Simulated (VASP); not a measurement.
# CsBr (Pm-3m) in VASP: notebook

Runs on CsBr. Level: PBEsol. Tasks: single point.

Everything below comes from runs of VASP 6.6.1. Logs are shortened: lines on timing, memory, paths and dates and some standing lists are left out, and cuts for length are marked.

## 1. The cell of the first run

Symmetry: Pm-3m, No. 221, cubic system. The conventional cell has a = 4.620 Å, b = 4.620 Å, c = 4.620 Å, α = 90.00°, β = 90.00°, γ = 90.00°. Within 5.3 Å of Cs (site symmetry m-3m) lie 8 Br at 4.00 Å and 6 Cs at 4.62 Å. Br (site symmetry m-3m) has 8 Cs at 4.00 Å and 6 Br at 4.62 Å within 5.3 Å.

## 2. Single point, PBEsol (I replaced by Br, lengths x 0.970, strained)

File INCAR:

```
SYSTEM = CsBr
PREC = Accurate
ENCUT = 500
EDIFF = 1E-6
ISMEAR = 0
SIGMA = 0.1
LREAL = .False.
LASPH = .True.
NELM = 120
ALGO = Normal
ISIF = 2
LWAVE = .False.
LCHARG = .False.
GGA = PS
NBANDS = 15
GGA_COMPAT = .False.
```

File KPOINTS:

```
Automatic mesh
0
Gamma
  4 4 4
  0 0 0
```

File POSCAR:

```
CsBr
1.0
    4.6195673147      0.0000000000      0.0000000000
    0.0000000000      4.6195673147      0.0000000000
    0.0000000000      0.0000000000      4.6195673147
Cs Br
1 1
Direct
    0.0000000000      0.0000000000      0.0000000000
    0.5000000000      0.5000000000      0.5000000000
```

Potentials or basis: VASP PAW PBE potentials, release 64 (Cs_sv, Br).

On the command line:

```console
$ cat potpaw_PBE.64/Cs_sv/POTCAR potpaw_PBE.64/Br/POTCAR > POTCAR
$ mpirun -np 1 vasp_std > vasp.out
```

OUTCAR:

```text
SYSTEM = CsBr
   PREC = Accurate
   ENCUT = 500
   EDIFF = 1E-6
   ISMEAR = 0
   LREAL = .False.
   LASPH = .True.
   NELM = 120
   ISIF = 2
   GGA = PS

 ion  position               nearest neighbor table
   1  0.000  0.000  0.000-
   2  0.500  0.500  0.500-

  LATTYP: Found a simple cubic cell.
 ALAT       =     4.6195673147

  Lattice vectors:

 A1 = (   4.6195673147,   0.0000000000,   0.0000000000)
 A2 = (   0.0000000000,   4.6195673147,   0.0000000000)
 A3 = (   0.0000000000,   0.0000000000,   4.6195673147)

Analysis of symmetry for initial positions (statically):
=====================================================================
 Subroutine PRICEL returns:
 Original cell was already a primitive cell.

 Routine SETGRP: Setting up the symmetry group for a
 simple cubic supercell.

 Subroutine GETGRP returns: Found 48 space group operations
 (whereof 48 operations were pure point group operations)
 out of a pool of 48 trial point group operations.

The static configuration has the point symmetry O_h .

Analysis of symmetry for dynamics (positions and initial velocities):
=====================================================================
 Subroutine PRICEL returns:
 Original cell was already a primitive cell.

 Routine SETGRP: Setting up the symmetry group for a
 simple cubic supercell.

 Subroutine GETGRP returns: Found 48 space group operations
 (whereof 48 operations were pure point group operations)
 out of a pool of 48 trial point group operations.

The dynamic configuration has the point symmetry O_h .

 Subroutine INISYM returns: Found 48 space group operations
 (whereof 48 operations are pure point group operations),
 and found     1 'primitive' translations

----------------------------------------------------------------------------------------

                                     Primitive cell

  volume of cell :      98.5834

  direct lattice vectors                    reciprocal lattice vectors
     4.619567315  0.000000000  0.000000000     0.216470490  0.000000000  0.000000000
     0.000000000  4.619567315  0.000000000     0.000000000  0.216470490  0.000000000
     0.000000000  0.000000000  4.619567315     0.000000000  0.000000000  0.216470490

  length of vectors
     4.619567315  4.619567315  4.619567315     0.216470490  0.216470490  0.216470490

  position of ions in fractional coordinates (direct lattice)
     0.000000000  0.000000000  0.000000000
     0.500000000  0.500000000  0.500000000

  ion indices of the primitive-cell ions
[... 70 lines left out ...]
   PSTRESS=    0.0 pullay stress
   NELECT =      16.0000    total number of electrons
   NUPDOWN=      -1.0000    fix difference up-down
   EMIN   =  10.00;   EMAX   =-10.00  energy-range for DOS
   EFERMI =   0.00;   METHOD = LEGACY
   ISMEAR =     0;   SIGMA  =   0.10  broadening in eV -4-tet -1-fermi 0-gaus
   EFERMI_NEDOS =   21; number of points for ismear=-14 and -15
   IALGO  =     38    algorithm
   IMIX   =      4    mixing-type and parameters
     AMIX     =   0.40;   BMIX     =  1.00
     AMIX_MAG =   1.60;   BMIX_MAG =  1.00
  volume/ion in A,a.u.               =      49.29       332.64
  Fermi-wavevector in a.u.,A,eV,Ry     =   0.892991  1.687507 10.849722  0.797432
  Thomas-Fermi vector in A             =   2.015011
   LORBIT       =      0    0 simple, 1 ext, 2 COOP (PROOUT), +10 PAW based schemes
   GGA     = PS    functional components
   LHFCALC =     F    Hartree Fock is set to
   AEXX    =    0.0000 exact exchange contribution
   IVDW    =     0    specifies the selected vdW correction
   LEPSILON=     F    determine dielectric tensor
   LRPA    =     F    only Hartree local field effects (RPA)
 non-spin polarized calculation
 Gauss-broadening in eV      SIGMA  =   0.10
  energy-cutoff  :      500.00
  volume of cell :       98.58
 maximum number of plane-waves:      2522
 NGX is ok and might be reduce to    36
   NGX = 17   NGY = 17   NGZ = 17

 number of electron      16.0000004 magnetization

 Free energy of the ion-electron system (eV)
  ---------------------------------------------------
  ext. energy  EPLUGINS =         0.00000000
  ---------------------------------------------------
  free energy    TOTEN  =        -6.16591716 eV

  energy without entropy =       -6.16591716  energy(sigma->0) =       -6.16591716

 E-fermi :  -0.8867     XC(G=0):  -7.2862

 val. band max:       -1.3243863484   @ k =   0.5000   0.5000   0.0000
 cond. band min:       2.2924146673   @ k =   0.0000   0.0000   0.0000
 fundamental gap:      3.6168010157
 Fermi energy:        -0.8866994004

 k-point     1 :       0.0000    0.0000    0.0000
  band No.  band energies     occupation
      1     -21.5077      2.00000
      2     -13.4966      2.00000
      3      -8.1523      2.00000
      4      -8.1523      2.00000
      5      -8.1523      2.00000
      6      -1.3763      2.00000
      7      -1.3763      2.00000
      8      -1.3763      2.00000
      9       2.2924      0.00000
     10       3.6118      0.00000
     11       3.6118      0.00000
     12       7.0220      0.00000
     13       7.0220      0.00000
     14       7.0220      0.00000
[... 149 lines left out ...]
      2     -13.3986      2.00000
      3      -8.3799      2.00000
      4      -8.3799      2.00000
      5      -8.3799      2.00000
      6      -2.1114      2.00000
      7      -2.1114      2.00000
      8      -2.1114      2.00000
      9       5.9489      0.00000
     10       5.9489      0.00000
     11       5.9489      0.00000
     12       6.6785      0.00000
     13       6.6785      0.00000
     14       6.6785      0.00000
     15       8.6455      0.00000

------------------------ aborting loop because EDIFF is reached ----------------------------------------

  FORCE on cell =-STRESS in cart. coord.  units (eV):
  Direction    XX          YY          ZZ          XY          YZ          ZX
  --------------------------------------------------------------------------------------
  -------------------------------------------------------------------------------------
  Total       -1.2556495     -1.2556495     -1.2556495      0.0000000     -0.0000000     -0.0000000
  in kB      -20.4068091    -20.4068091    -20.4068091      0.0000000     -0.0000000     -0.0000000
  external PRESSURE =     -20.4068091 kB  Pullay stress =       0.0000000 kB

 VOLUME and BASIS-vectors are now :
 -----------------------------------------------------------------------------
  energy-cutoff  :      500.00
  volume of cell :       98.58
      direct lattice vectors                 reciprocal lattice vectors
     4.619567315  0.000000000  0.000000000     0.216470490  0.000000000  0.000000000
     0.000000000  4.619567315  0.000000000     0.000000000  0.216470490  0.000000000
     0.000000000  0.000000000  4.619567315     0.000000000  0.000000000  0.216470490

 POSITION                                       TOTAL-FORCE (eV/Angst)
 -----------------------------------------------------------------------------------
      0.00000      0.00000      0.00000         0.000000      0.000000      0.000000
      2.30978      2.30978      2.30978         0.000000      0.000000      0.000000
 -----------------------------------------------------------------------------------
    total drift:                                0.000000      0.000000      0.000000

  FREE ENERGIE OF THE ION-ELECTRON SYSTEM (eV)
  ---------------------------------------------------
  free  energy   TOTEN  =        -6.1659171584 eV

  energy  without entropy=       -6.1659171584  energy(sigma->0) =       -6.16591716
```

stdout:

```text
POSCAR found type information on POSCAR CsBr
 POSCAR found :  2 types and       2 ions
 scaLAPACK will be used
 -----------------------------------------------------------------------------
|                                                                             |
|                                                                             |
|     You enforced a specific xc type in the INCAR file but a different       |
|     I HOPE YOU KNOW WHAT YOU ARE DOING!                                     |
|                                                                             |
 -----------------------------------------------------------------------------

 LDA part: xc-table for (Slater+PW92), standard interpolation
 POSCAR, INCAR and KPOINTS ok, starting setup
 FFT: planning ... GRIDC
 FFT: planning ... GRID_SOFT
 FFT: planning ... GRID
 WAVECAR not read
 entering main loop
```

It took 28 s on 1 thread of Intel Xeon 8259CL, shared host; peak memory 0.2 GiB.

What came out:

```
Free energy            : -6.1659 eV
Pressure               : -2.0 GPa
Band gap on the k mesh : 3.62 eV (least direct gap 3.67 eV)
```

Caveat: the cell differs from its parent crystal (I replaced by Br, lengths x 0.970, strained); the PAW data sets were made with another functional, which shifts forces and pressure a little; spin-orbit coupling is left out, which moves the levels of the heavy elements.

## 3. Single point, PBEsol (I replaced by Br, lengths x 0.970, strained)

File INCAR:

```
  PREC = Accurate
  ENCUT = 500
  EDIFF = 1E-6
  ISMEAR = 0
  SIGMA = 0.02
  LREAL = F
  LASPH = T
  NELM = 120
  ALGO = Normal
  ISIF = 2
  LWAVE = F
  LCHARG = F
  GGA = PS
  NBANDS = 15
  GGA_COMPAT = F
```

File KPOINTS:

```
Automatic mesh
0
Gamma
  6 6 6
```

File POSCAR:

```
CsBr
1.0
    4.4513752052      0.0000000000      0.0000000000
    0.0000000000      4.4513752052      0.0000000000
    0.0000000000      0.0000000000      4.4513752052
Cs Br
1 1
Direct
    0.0000000000      0.0000000000      0.0000000000
    0.5000000000      0.5000000000      0.5000000000
```

Potentials or basis: VASP PAW PBE potentials, release 64 (Cs_sv, Br).

On the command line:

```console
$ cat potpaw_PBE.64/Cs_sv/POTCAR potpaw_PBE.64/Br/POTCAR > POTCAR
$ mpirun -np 1 vasp_std > vasp.out
```

Wall time 24 s (1 thread of Intel Xeon 8259CL, shared host); peak memory 0.19 GiB.

Results (log left out):

```
Free energy            : -6.2841 eV
Pressure               : -1.5 GPa
Band gap on the k mesh : 3.93 eV (least direct gap 3.96 eV)
```

Levels at points of the mesh, in eV from the valence-band top:
```csv
k point,band 6,band 7,band 8,band 9,band 10,band 11
"(0.00, 0.00, 0.00)",-0.03,-0.03,-0.03,3.93,4.89,4.89
"(0.50, 0.00, 0.00)",-1.16,-0.17,-0.17,5.79,6.66,6.98
"(0.50, 0.50, 0.00)",-0.57,-0.57,0.00,5.06,5.28,7.02
"(0.50, 0.50, 0.50)",-0.98,-0.98,-0.98,7.74,7.74,7.74
```

Caveat: the cell differs from its parent crystal (I replaced by Br, lengths x 0.970, strained); the PAW data sets were made with another functional, which shifts forces and pressure a little; spin-orbit coupling is left out, which moves the levels of the heavy elements.

## 4. Single point, PBEsol (I replaced by Br, lengths x 0.970, strained)

File INCAR:

```
PREC = Accurate
ENCUT = 500
EDIFF = 1E-6
ISMEAR = 0
SIGMA = 0.02
LREAL = False
LASPH = True
NELM = 120
ALGO = Normal
ISIF = 2
LWAVE = False
LCHARG = True
GGA = PS
LELF = True
LVHAR = True
NBANDS = 15
GGA_COMPAT = False
```

File KPOINTS:

```
regular mesh
0
Gamma
  6 6 6
```

File POSCAR:

```
CsBr
1.0
    4.6195673147      0.0000000000      0.0000000000
    0.0000000000      4.6195673147      0.0000000000
    0.0000000000      0.0000000000      4.6195673147
Cs Br
1 1
Direct
    0.0000000000      0.0000000000      0.0000000000
    0.5000000000      0.5000000000      0.5000000000
```

On the command line:

```console
$ cat potpaw_PBE.64/Cs_sv/POTCAR potpaw_PBE.64/Br/POTCAR > POTCAR
$ mpirun -np 1 vasp_std > vasp.out
```

Run time: 43 s. Hardware: 1 thread of Intel Xeon 8259CL, shared host; peak memory 0.21 GiB.

Results (log left out):

```yaml
Free_energy: -6.1665 eV
Pressure: -2.0 GPa
Band_gap_on_the_k_mesh: 3.62 eV (least direct gap 3.67 eV)
```

Levels at points of the mesh, in eV from the valence-band top:
```tsv
k point	band 6	band 7	band 8	band 9	band 10	band 11
(0.00, 0.00, 0.00)	-0.05	-0.05	-0.05	3.62	4.94	4.94
(0.50, 0.00, 0.00)	-0.97	-0.13	-0.13	5.72	6.16	6.45
(0.50, 0.50, 0.00)	-0.52	-0.52	0.00	4.95	5.18	6.86
(0.50, 0.50, 0.50)	-0.79	-0.79	-0.79	7.27	7.27	7.27
```

Caveat: the cell differs from its parent crystal (I replaced by Br, lengths x 0.970, strained); the PAW data sets were made with another functional, which shifts forces and pressure a little; spin-orbit coupling is left out, which moves the levels of the heavy elements. A k mesh can miss the band edges.

## 5. Single point, PBEsol (I replaced by Br, lengths x 0.970, strained)

File INCAR:

```
ALGO     = Normal         # electronic algorithm
EDIFF    = 1E-6           # SCF threshold, eV
ENCUT    = 500            # plane-wave cutoff, eV
GGA      = PS             # functional
GGA_COMPAT= F            
ISIF     = 2              # what is computed and relaxed
ISMEAR   = 0              # smearing method
LASPH    = T              # aspherical terms in the spheres
LCHARG   = F              # write CHGCAR
LREAL    = F              # projectors in reciprocal space
LWAVE    = F              # write WAVECAR
NBANDS   = 15             # bands
NELM     = 120            # most SCF steps
PREC     = Accurate       # precision mode
SIGMA    = 0.02           # smearing width, eV
```

File KPOINTS:

```
k-points
0
Gamma
  6 6 6
```

File POSCAR:

```
CsBr
1.0
    4.4319241156      0.0000000000      0.0000000000
    0.0000000000      4.4319241156      0.0000000000
    0.0000000000      0.0000000000      4.4319241156
Cs Br
1 1
Direct
    0.0000000000      0.0000000000      0.0000000000
    0.5000000000      0.5000000000      0.5000000000
```

On the command line:

```console
$ cat potpaw_PBE.64/Cs_sv/POTCAR potpaw_PBE.64/Br/POTCAR > POTCAR
$ mpirun -np 1 vasp_std > vasp.out
```

Wall time 20 s (1 thread of AMD EPYC 9R14 (Zen 4), shared host); peak memory 0.15 GiB.

It converged, with:

```
Free energy            : -6.2947 eV
Pressure               : -1.4 GPa
Band gap on the k mesh : 3.97 eV (least direct gap 4.00 eV)
```

Levels at points of the mesh, in eV from the valence-band top:
```tsv
k point	band 6	band 7	band 8	band 9	band 10	band 11
(0.00, 0.00, 0.00)	-0.03	-0.03	-0.03	3.97	4.89	4.89
(0.50, 0.00, 0.00)	-1.18	-0.18	-0.18	5.80	6.72	7.05
(0.50, 0.50, 0.00)	-0.57	-0.57	0.00	5.07	5.29	7.04
(0.50, 0.50, 0.50)	-1.00	-1.00	-1.00	7.80	7.80	7.80
```

Caveat: the cell differs from its parent crystal (I replaced by Br, lengths x 0.970, strained); the PAW data sets were made with another functional, which shifts forces and pressure a little; spin-orbit coupling is left out, which moves the levels of the heavy elements.

## 6. The runs side by side

```tsv
cell	k mesh	smearing	gap on the mesh (eV)	pressure (GPa)
a = 4.620 Å, 2 atoms	4 × 4 × 4	gaussian 0.1 eV	3.62	-2.0
a = 4.451 Å, 2 atoms	6 × 6 × 6	gaussian 0.02 eV	3.93	-1.5
a = 4.620 Å, 2 atoms	6 × 6 × 6	gaussian 0.02 eV	3.62	-2.0
a = 4.432 Å, 2 atoms	6 × 6 × 6	gaussian 0.02 eV	3.97	-1.4
```

Alike in all rows: task single point; level PBEsol; potentials or basis VASP PAW PBE potentials, release 64 (Cs_sv, Br); no spin polarisation; cutoff (eV) 500.

Caveats: the PAW data sets were made with another functional, which shifts forces and pressure a little; spin-orbit coupling is left out, which moves the levels of the heavy elements.

Total energies depend on the potentials used, so only differences within one code and one set of settings carry meaning.
